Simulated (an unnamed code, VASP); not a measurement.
**Sr2AlO in VASP and in the unnamed code**

The input INCAR:

```
  PREC = Accurate
  ENCUT = 600
  EDIFF = 1E-7
  ISMEAR = 0
  SIGMA = 0.1
  LREAL = F
  LASPH = T
  NELM = 60
  ALGO = Normal
  ISIF = 3
  LWAVE = F
  LCHARG = F
  GGA = PE
  IBRION = 2
  NSW = 90
  EDIFFG = -0.04
```

KPOINTS

```
Automatic mesh
0
Gamma
  6 6 4
```

Contents of POSCAR:

```
Sr2AlO
1.0
    3.6582383400      0.0000000000      0.0000000000
    0.0000000000      3.6582383400      0.0000000000
    0.0000000000      0.0000000000      5.1674664500
Sr Al O
2 1 1
Direct
    0.0000000000      0.0000000000      0.5000000000
    0.5000000000      0.5000000000      0.0000000000
    0.0000000000      0.0000000000      0.0000000000
    0.5000000000      0.5000000000      0.5000000000
```

Input for the unnamed code:

```yaml
crystal:
  lattice:
    - [3.65823834, 0.0, 0.0]
    - [0.0, 3.65823834, 0.0]
    - [0.0, 0.0, 5.16746645]
  atoms:
    - { symbol: Sr, position: [0.0, 0.0, 0.5] }
    - { symbol: Sr, position: [0.5, 0.5, 0.0] }
    - { symbol: Al, position: [0.0, 0.0, 0.0] }
    - { symbol: O, position: [0.5, 0.5, 0.5] }
basis:
  ecutwfc: 420
kpoints:
  mp_grid: { grid: [6, 6, 4] }
hamiltonian:
  xc: pbe
scf:
  occupations: { method: gaussian, width: 0.1 }
  lower_state_search: "off"
output:
  forces: true
  stress: true
  eigenvalues: true
relax:
  adjacent_minimum: "off"
  f_tol: 0.04
  max_steps: 70
  cell: { stress_tol: 0.4 }
```

Change from the starting cell: species swapped into the HfTiN2 type (P4/mmm, No. 123).

Alike in both runs: task relaxation of cell and atoms; functional PBE; k mesh 6 × 6 × 4; occupations gaussian, width 0.1 eV; no spin polarisation.

```csv
,VASP,unnamed code
version,VASP 6.6.1,unnamed code
potentials or method,"VASP PAW PBE potentials, release 64 (Sr_sv, Al, O), cutoff 600 eV","scalar-relativistic, plane waves, PAW"
valence electrons in the cell,29,29
```

The unnamed code gave:

```
gap on the k mesh at the Fermi level, each at its own relaxed structure (eV) : none
relaxed volume (Å³/atom)                                                     : 27.80
relaxed cell length with the largest relative difference (Å)                 : 4.256
```

Problem. What did VASP give for the same quantities?

Solution. gap on the k mesh at the Fermi level, each at its own relaxed structure (eV): none; relaxed volume (Å³/atom): 27.64; relaxed cell length with the largest relative difference (Å): 4.247.

A gap of «none» marks a metal or a gap that the smearing closes.

Noted on VASP's run: the volume moved by over 15 %.

Run times:

|  | VASP | unnamed code |
| --- | --- | --- |
| wall time | not given | 31 s |
| run on | 1 core | 1 thread |
| processor | Intel Xeon 6975P-C (Granite Rapids) | Arm Neoverse V1 |
| launch command | `mpirun -np 1 vasp_std > vasp.out` | `dft run input.yaml --threads 1 --pin off --max-ram 2560MiB --backend cpu --events-out ev --progress --plain --runs-dir out` |

Each run was timed once on a shared host, so it is rough. The unnamed code's time covers its whole relaxation, of 9 steps. The unnamed code was a development build. These times show the scale of the cost.
